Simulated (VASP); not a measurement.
# MgSe (F-43m) in VASP: further runs

Runs on MgSe. Level: LDA. Tasks: single point.

Everything below comes from runs of VASP 6.6.1. Logs are shortened: lines on timing, memory, paths and dates and some standing lists are left out, and cuts for length are marked.

### 1 The cell of the first run

The structure is cubic, space group F-43m (No. 216). Conventional cell: a = 5.871 Å, b = 5.871 Å, c = 5.871 Å, α = 90.00°, β = 90.00°, γ = 90.00°. Within 3.4 Å of Mg (site symmetry -43m) lie 4 Se at 2.54 Å. Within 3.4 Å of Se (site symmetry -43m) lie 4 Mg at 2.54 Å.

### 2 Single point, LDA

INCAR reads:

```
PREC = Accurate
ENCUT = 600
EDIFF = 1E-6
ISMEAR = 0
SIGMA = 0.02
LREAL = F
LASPH = T
NELM = 120
ALGO = Normal
ISIF = 2
LWAVE = F
LCHARG = F
NBANDS = 11
GGA_COMPAT = F
```

KPOINTS reads:

```
Automatic mesh
0
Gamma
  8 8 8
```

POSCAR reads:

```
MgSe
1.0
    0.0000000000      2.9356323547      2.9356323547
    2.9356323547      0.0000000000      2.9356323547
    2.9356323547      2.9356323547      0.0000000000
Mg Se
1 1
Direct
    0.0000000000      0.0000000000      0.0000000000
    0.2500000000      0.2500000000      0.2500000000
```

Potentials or basis: VASP PAW LDA potentials, release 64 (Mg, Se).

On the command line:

```bash
> cat potpaw_LDA.64/Mg/POTCAR potpaw_LDA.64/Se/POTCAR > POTCAR
> mpirun -np 1 vasp_std > vasp.out
```

OUTCAR:

```text
PREC = Accurate
   ENCUT = 600
   EDIFF = 1E-6
   ISMEAR = 0
   LREAL = F
   LASPH = T
   NELM = 120
   ISIF = 2

 ion  position               nearest neighbor table
   1  0.000  0.000  0.000-   2 2.54   2 2.54   2 2.54   2 2.54
   2  0.250  0.250  0.250-   1 2.54   1 2.54   1 2.54   1 2.54

  LATTYP: Found a face centered cubic cell.
 ALAT       =     5.8712647094

  Lattice vectors:

 A1 = (   0.0000000000,   2.9356323547,   2.9356323547)
 A2 = (   2.9356323547,   0.0000000000,   2.9356323547)
 A3 = (   2.9356323547,   2.9356323547,   0.0000000000)

Analysis of symmetry for initial positions (statically):
=====================================================================
 Subroutine PRICEL returns:
 Original cell was already a primitive cell.

 Routine SETGRP: Setting up the symmetry group for a
 face centered cubic supercell.

 Subroutine GETGRP returns: Found 24 space group operations
 (whereof 24 operations were pure point group operations)
 out of a pool of 48 trial point group operations.

The static configuration has the point symmetry T_d .

Analysis of symmetry for dynamics (positions and initial velocities):
=====================================================================
 Subroutine PRICEL returns:
 Original cell was already a primitive cell.

 Routine SETGRP: Setting up the symmetry group for a
 face centered cubic supercell.

 Subroutine GETGRP returns: Found 24 space group operations
 (whereof 24 operations were pure point group operations)
 out of a pool of 48 trial point group operations.

The dynamic configuration has the point symmetry T_d .

 Subroutine INISYM returns: Found 24 space group operations
 (whereof 24 operations are pure point group operations),
 and found     1 'primitive' translations

----------------------------------------------------------------------------------------

                                     Primitive cell

  volume of cell :      50.5982

  direct lattice vectors                    reciprocal lattice vectors
     0.000000000  2.935632355  2.935632355    -0.170321055  0.170321055  0.170321055
     2.935632355  0.000000000  2.935632355     0.170321055 -0.170321055  0.170321055
     2.935632355  2.935632355  0.000000000     0.170321055  0.170321055 -0.170321055

  length of vectors
     4.151611090  4.151611090  4.151611090     0.295004721  0.295004721  0.295004721

  position of ions in fractional coordinates (direct lattice)
     0.000000000  0.000000000  0.000000000
     0.250000000  0.250000000  0.250000000

  ion indices of the primitive-cell ions
   primitive index   ion index
                 1           1
                 2           2

----------------------------------------------------------------------------------------

 KPOINTS: Automatic mesh

Automatic generation of k-mesh.
 Grid dimensions read from file:
 generate k-points for:    8    8    8

 Generating k-lattice:

  Cartesian coordinates                     Fractional coordinates (reciprocal lattice)
    -0.021290132  0.021290132  0.021290132     0.125000000  0.000000000  0.000000000
     0.021290132 -0.021290132  0.021290132     0.000000000  0.125000000  0.000000000
     0.021290132  0.021290132 -0.021290132     0.000000000  0.000000000  0.125000000

  Length of vectors
     0.036875590  0.036875590  0.036875590

  Shift w.r.t. Gamma in fractional coordinates (k-lattice)
     0.000000000  0.000000000  0.000000000

 Subroutine IBZKPT returns following result:
 ===========================================

 Found     29 irreducible k-points:

 Following reciprocal coordinates:
            Coordinates               Weight
  0.000000  0.000000  0.000000      1.000000
  0.125000  0.000000  0.000000      8.000000
  0.250000  0.000000  0.000000      8.000000
  0.375000  0.000000  0.000000      8.000000
  0.500000  0.000000  0.000000      4.000000
  0.125000  0.125000  0.000000      6.000000
[... 16 lines left out ...]
  0.500000  0.250000  0.125000     48.000000
 -0.375000  0.250000  0.125000     24.000000
 [... further k-points ...]
   k-points           NKPTS =     29   k-points in BZ     NKDIM =     29   number of bands    NBANDS=     11
   number of dos      NEDOS =    301   number of ions     NIONS =      2
   total plane-waves  NPLWV =  46656
   dimension x,y,z NGX =    36 NGY =   36 NGZ =   36
   dimension x,y,z NGXF=    72 NGYF=   72 NGZF=   72
   ions per type =               1   1
   NGX,Y,Z   is equivalent  to a cutoff of  14.42, 14.42, 14.42 a.u.
   NGXF,Y,Z  is equivalent  to a cutoff of  28.83, 28.83, 28.83 a.u.
 SYSTEM =  unknown system
   PREC   = accura    normal or accurate (medium, high low for compatibility)
   ISTART =      0    job   : 0-new  1-cont  2-samecut
   ICHARG =      2    charge: 1-file 2-atom 10-const
   ISPIN  =      1    spin polarized calculation?
   LNONCOLLINEAR =      F non collinear calculations
   LSORBIT =      F    spin-orbit coupling
   LASPH  =      T    aspherical Exc in radial PAW
   ENCUT  =  600.0 eV  44.10 Ry    6.64 a.u.   8.29  8.29  8.29*2*pi/ulx,y,z
   NELM   =    120;   NELMIN=  2; NELMDL= -5     # of ELM steps
   EDIFF  = 0.1E-05   stopping-criterion for ELM
   LREAL  =      F    real-space projection
   EDIFFG = 0.1E-04   stopping-criterion for IOM
   NSW    =      0    number of steps for IOM
   IBRION =     -1    ionic relax: 0-MD 1-quasi-New 2-CG
   NFREE  =      0    steps in history (QN), initial steepest desc. (CG)
   ISIF   =      2    stress and relaxation
   ISYM   =      2    0-nonsym 1-usesym 2-fastsym
   POTIM  = 0.5000    time-step for ionic-motion
   TEBEG  =    0.0;   TEEND  =   0.0 temperature during run
   PSTRESS=    0.0 pullay stress
   NELECT =       8.0000    total number of electrons
   NUPDOWN=      -1.0000    fix difference up-down
   EMIN   =  10.00;   EMAX   =-10.00  energy-range for DOS
   EFERMI =   0.00;   METHOD = LEGACY
   ISMEAR =     0;   SIGMA  =   0.02  broadening in eV -4-tet -1-fermi 0-gaus
   EFERMI_NEDOS =   21; number of points for ismear=-14 and -15
   IALGO  =     38    algorithm
   IMIX   =      4    mixing-type and parameters
     AMIX     =   0.40;   BMIX     =  1.00
     AMIX_MAG =   1.60;   BMIX_MAG =  1.00
  volume/ion in A,a.u.               =      25.30       170.73
  Fermi-wavevector in a.u.,A,eV,Ry     =   0.885238  1.672856 10.662145  0.783646
  Thomas-Fermi vector in A             =   2.006244
   LORBIT       =      0    0 simple, 1 ext, 2 COOP (PROOUT), +10 PAW based schemes
   GGA     = CA    functional components
   LHFCALC =     F    Hartree Fock is set to
   AEXX    =    0.0000 exact exchange contribution
   IVDW    =     0    specifies the selected vdW correction
   LEPSILON=     F    determine dielectric tensor
   LRPA    =     F    only Hartree local field effects (RPA)
 non-spin polarized calculation
 Gauss-broadening in eV      SIGMA  =   0.02
  energy-cutoff  :      600.00
  volume of cell :       50.60
 maximum number of plane-waves:      1708
 NGX is ok and might be reduce to    36
   NGX = 17   NGY = 17   NGZ = 17

 number of electron       8.0000000 magnetization

 Free energy of the ion-electron system (eV)
  ---------------------------------------------------
  ext. energy  EPLUGINS =         0.00000000
  ---------------------------------------------------
  free energy    TOTEN  =        -8.47060459 eV

  energy without entropy =       -8.47060459  energy(sigma->0) =       -8.47060459

 E-fermi :   0.9406     XC(G=0):  -8.6607

 val. band max:        0.8050455443   @ k =   0.0000   0.0000   0.0000
 cond. band min:       3.3714992035   @ k =   0.0000   0.0000   0.0000
 fundamental gap:      2.5664536593
 Fermi energy:         0.9406267105

 k-point     1 :       0.0000    0.0000    0.0000
  band No.  band energies     occupation
      1     -10.9633      2.00000
      2       0.8050      2.00000
      3       0.8050      2.00000
      4       0.8050      2.00000
      5       3.3715      0.00000
      6       7.8858      0.00000
      7       7.8858      0.00000
      8       7.8858      0.00000
      9      11.1393      0.00000
     10      11.1393      0.00000
     11      12.4393      0.00000

 k-point     2 :       0.1250    0.0000    0.0000
  band No.  band energies     occupation
      1     -10.8840      2.00000
      2      -0.0242      2.00000
      3       0.7410      2.00000
      4       0.7410      2.00000
      5       4.1482      0.00000
      6       7.7198      0.00000
      7       8.0667      0.00000
      8       8.0667      0.00000
      9      10.5564      0.00000
     10      10.5564      0.00000
     11      12.4072      0.00000

 k-point     3 :       0.2500    0.0000    0.0000
  band No.  band energies     occupation
      1     -10.6795      2.00000
      2      -1.2916      2.00000
      3       0.5981      2.00000
      4       0.5981      2.00000
      5       4.9402      0.00000
      6       7.9679      0.00000
      7       8.1418      0.00000
      8       8.1418      0.00000
      9      10.5352      0.00000
     10      10.5352      0.00000
     11      11.5970      0.00000

 k-point     4 :       0.3750    0.0000    0.0000
  band No.  band energies     occupation
      1     -10.4527      2.00000
      2      -2.2425      2.00000
      3       0.4691      2.00000
      4       0.4691      2.00000
      5       5.0072      0.00000
      6       7.8263      0.00000
      7       7.8263      0.00000
      8       8.7170      0.00000
      9      11.6521      0.00000
     10      11.8229      0.00000
     11      11.8229      0.00000

 k-point     5 :       0.5000    0.0000    0.0000
  band No.  band energies     occupation
      1     -10.3506      2.00000
      2      -2.5959      2.00000
      3       0.4190      2.00000
      4       0.4190      2.00000
      5       4.9528      0.00000
      6       7.6669      0.00000
      7       7.6669      0.00000
      8       8.9359      0.00000
      9      12.3910      0.00000
     10      13.7160      0.00000
     11      13.7160      0.00000
[... 211 lines left out ...]
 k-point    21 :       0.5000    0.5000    0.0000
  band No.  band energies     occupation
      1     -10.1505      2.00000
      2      -2.2979      2.00000
      3      -0.3730      2.00000
      4      -0.3730      2.00000
      5       4.0308      0.00000
      6       5.5813      0.00000
      7      11.6395      0.00000
      8      12.1349      0.00000
      9      12.1349      0.00000
     10      14.5669      0.00000
     11      14.5674      0.00000

 k-point    22 :       0.3750    0.2500    0.1250
  band No.  band energies     occupation
      1     -10.5214      2.00000
      2      -1.5148      2.00000
      3      -0.1718      2.00000
      4       0.3584      2.00000
      5       5.8689      0.00000
      6       6.8583      0.00000
      7       7.6775      0.00000
      8       9.2216      0.00000
      9       9.8835      0.00000
     10      12.4815      0.00000
     11      14.1115      0.00000

 k-point    23 :       0.5000    0.2500    0.1250
  band No.  band energies     occupation
      1     -10.3333      2.00000
      2      -2.0288      2.00000
      3      -0.5626      2.00000
      4       0.1568      2.00000
      5       6.1073      0.00000
      6       6.8011      0.00000
      7       8.0289      0.00000
      8       9.1688      0.00000
      9      10.9610      0.00000
     10      13.0587      0.00000
     11      14.0314      0.00000

 k-point    24 :      -0.3750    0.2500    0.1250
  band No.  band energies     occupation
      1     -10.2502      2.00000
      2      -2.2470      2.00000
      3      -0.6797      2.00000
      4       0.0509      2.00000
      5       6.1639      0.00000
      6       6.5451      0.00000
      7       8.9198      0.00000
      8       9.1422      0.00000
      9      11.0852      0.00000
     10      12.7324      0.00000
     11      14.3328      0.00000

 [... further k-points ...]

------------------------ aborting loop because EDIFF is reached ----------------------------------------

  FORCE on cell =-STRESS in cart. coord.  units (eV):
  Direction    XX          YY          ZZ          XY          YZ          ZX
  --------------------------------------------------------------------------------------
  -------------------------------------------------------------------------------------
  Total       -0.0487739     -0.0487739     -0.0487739      0.0000000      0.0000000     -0.0000000
  in kB       -1.5444115     -1.5444115     -1.5444115      0.0000000      0.0000000     -0.0000000
  external PRESSURE =      -1.5444115 kB  Pullay stress =       0.0000000 kB

 VOLUME and BASIS-vectors are now :
 -----------------------------------------------------------------------------
  energy-cutoff  :      600.00
  volume of cell :       50.60
      direct lattice vectors                 reciprocal lattice vectors
     0.000000000  2.935632355  2.935632355    -0.170321055  0.170321055  0.170321055
     2.935632355  0.000000000  2.935632355     0.170321055 -0.170321055  0.170321055
     2.935632355  2.935632355  0.000000000     0.170321055  0.170321055 -0.170321055

 POSITION                                       TOTAL-FORCE (eV/Angst)
 -----------------------------------------------------------------------------------
      0.00000      0.00000      0.00000        -0.000000     -0.000000     -0.000000
      1.46782      1.46782      1.46782         0.000000      0.000000      0.000000
 -----------------------------------------------------------------------------------
    total drift:                                0.000000      0.000000      0.000000

  FREE ENERGIE OF THE ION-ELECTRON SYSTEM (eV)
  ---------------------------------------------------
  free  energy   TOTEN  =        -8.4706045943 eV

  energy  without entropy=       -8.4706045943  energy(sigma->0) =       -8.47060459
```

Run time: 28 s. Hardware: 1 thread of Intel Xeon 8259CL, shared host; peak memory 0.18 GiB.

What came out:

```
Free energy            : -8.4706 eV
Pressure               : -0.2 GPa
Band gap on the k mesh : 2.57 eV
```

### 3 Single point, LDA

INCAR reads:

```
SYSTEM = MgSe
ALGO = Normal ; EDIFF = 1E-6
ENCUT = 600 ; GGA_COMPAT = .False.
ISIF = 2 ; ISMEAR = 0
LASPH = .True. ; LCHARG = .False.
LREAL = .False. ; LWAVE = .False.
NBANDS = 11 ; NELM = 120
PREC = Accurate ; SIGMA = 0.02
```

KPOINTS reads:

```
k-points
0
Gamma
  8 8 8
  0 0 0
```

POSCAR is that of step 2.

Potentials or basis: VASP PAW LDA potentials, release 64 (Mg, Se).

On the command line:

```bash
> cat potpaw_LDA.64/Mg/POTCAR potpaw_LDA.64/Se/POTCAR > POTCAR
> mpirun -np 1 vasp_std > vasp.out
```

OUTCAR:

```text
SYSTEM = MgSe
   EDIFF = 1E-6
   ENCUT = 600
   ISIF = 2
   ISMEAR = 0
   LASPH = .True.
   LREAL = .False.
   NELM = 120
   PREC = Accurate

 ion  position               nearest neighbor table
   1  0.000  0.000  0.000-   2 2.54   2 2.54   2 2.54   2 2.54
   2  0.250  0.250  0.250-   1 2.54   1 2.54   1 2.54   1 2.54

  LATTYP: Found a face centered cubic cell.
 ALAT       =     5.8712647094

  Lattice vectors:

 A1 = (   0.0000000000,   2.9356323547,   2.9356323547)
[... 523 lines left out ...]
------------------------ aborting loop because EDIFF is reached ----------------------------------------

  FORCE on cell =-STRESS in cart. coord.  units (eV):
  Direction    XX          YY          ZZ          XY          YZ          ZX
  --------------------------------------------------------------------------------------
  -------------------------------------------------------------------------------------
  Total       -0.0487739     -0.0487739     -0.0487739      0.0000000      0.0000000     -0.0000000
  in kB       -1.5444115     -1.5444115     -1.5444115      0.0000000      0.0000000     -0.0000000
  external PRESSURE =      -1.5444115 kB  Pullay stress =       0.0000000 kB

 VOLUME and BASIS-vectors are now :
 -----------------------------------------------------------------------------
  energy-cutoff  :      600.00
  volume of cell :       50.60
      direct lattice vectors                 reciprocal lattice vectors
     0.000000000  2.935632355  2.935632355    -0.170321055  0.170321055  0.170321055
     2.935632355  0.000000000  2.935632355     0.170321055 -0.170321055  0.170321055
     2.935632355  2.935632355  0.000000000     0.170321055  0.170321055 -0.170321055

 POSITION                                       TOTAL-FORCE (eV/Angst)
 -----------------------------------------------------------------------------------
      0.00000      0.00000      0.00000        -0.000000     -0.000000     -0.000000
      1.46782      1.46782      1.46782         0.000000      0.000000      0.000000
 -----------------------------------------------------------------------------------
    total drift:                                0.000000      0.000000      0.000000

  FREE ENERGIE OF THE ION-ELECTRON SYSTEM (eV)
  ---------------------------------------------------
  free  energy   TOTEN  =        -8.4706045943 eV

  energy  without entropy=       -8.4706045943  energy(sigma->0) =       -8.47060459
```

It took 20 s on 1 thread of Intel Xeon 8259CL, shared host; peak memory 0.18 GiB.

Results:

| Item | Value |
| --- | --- |
| Free energy | -8.4706 eV |
| Pressure | -0.2 GPa |
| Band gap on the k mesh | 2.57 eV |

Levels at points of the mesh, in eV from the valence-band top:
| k point | band 1 | band 2 | band 3 | band 4 | band 5 | band 6 | band 7 | band 8 | band 9 |
| --- | --- | --- | --- | --- | --- | --- | --- | --- | --- |
| (0.00, 0.00, 0.00) | -11.77 | 0.00 | 0.00 | 0.00 | 2.57 | 7.08 | 7.08 | 7.08 | 10.33 |
| (0.50, 0.00, 0.00) | -11.16 | -3.40 | -0.39 | -0.39 | 4.15 | 6.86 | 6.86 | 8.13 | 11.59 |
| (0.50, 0.50, 0.00) | -10.96 | -3.10 | -1.18 | -1.18 | 3.23 | 4.78 | 10.83 | 11.33 | 11.33 |
